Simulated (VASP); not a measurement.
Input of a VASP 6.6.1 run:

The input INCAR:

```
PREC     = Accurate       # precision mode
ENCUT    = 520            # plane-wave cutoff, eV
EDIFF    = 1E-6           # SCF threshold, eV
ISMEAR   = -1             # smearing method
SIGMA    = 0.02           # smearing width, eV
LREAL    = F              # projectors in reciprocal space
LASPH    = T              # aspherical terms in the spheres
NELM     = 60             # most SCF steps
ALGO     = Normal         # electronic algorithm
ISIF     = 2              # what is computed and relaxed
LWAVE    = F              # write WAVECAR
LCHARG   = F              # write CHGCAR
LDIPOL   = T            
IDIPOL   = 3            
DIPOL    = 0.5 0.5 0.299
GGA      = PE             # functional
NBANDS   = 18             # bands
```

The input KPOINTS:

```
Automatic mesh
0
Gamma
  12 12 1
```

Contents of POSCAR:

```
PtSe2
1.0
    3.7768429078      0.0000000000      0.0000000000
   -1.8884214539      3.2708419042      0.0000000000
    0.0000000000      0.0000000000     30.0620632936
Pt Se
1 2
Direct
    0.0000000000      0.0000000000      0.2993806484
    0.3333333333      0.6666666667      0.3419396799
    0.6666666667      0.3333333333      0.2568216169
```

Potentials or basis: VASP PAW PBE potentials, release 64 (Pt, Se).

Command:

```console
$ cat potpaw_PBE.64/Pt/POTCAR potpaw_PBE.64/Se/POTCAR > POTCAR
$ mpirun -np 1 vasp_std > vasp.out
```

(1) What does it give for the largest force?

(2) What does it give for the band gap on the k mesh?

Results:

(1) 0.142 eV/Å.

(2) 1.35 eV, indirect (least direct gap 1.48 eV).

Caveat: the cell differs from its parent crystal (strain +2.0%); spin-orbit coupling is left out, which moves the levels of the heavy elements.

Run time: the PBE single point behind this (3 atoms in its input) took 1.9 min (wall time) on one MPI rank of AMD EPYC 9R45 (Zen 5). The host was shared with other jobs.
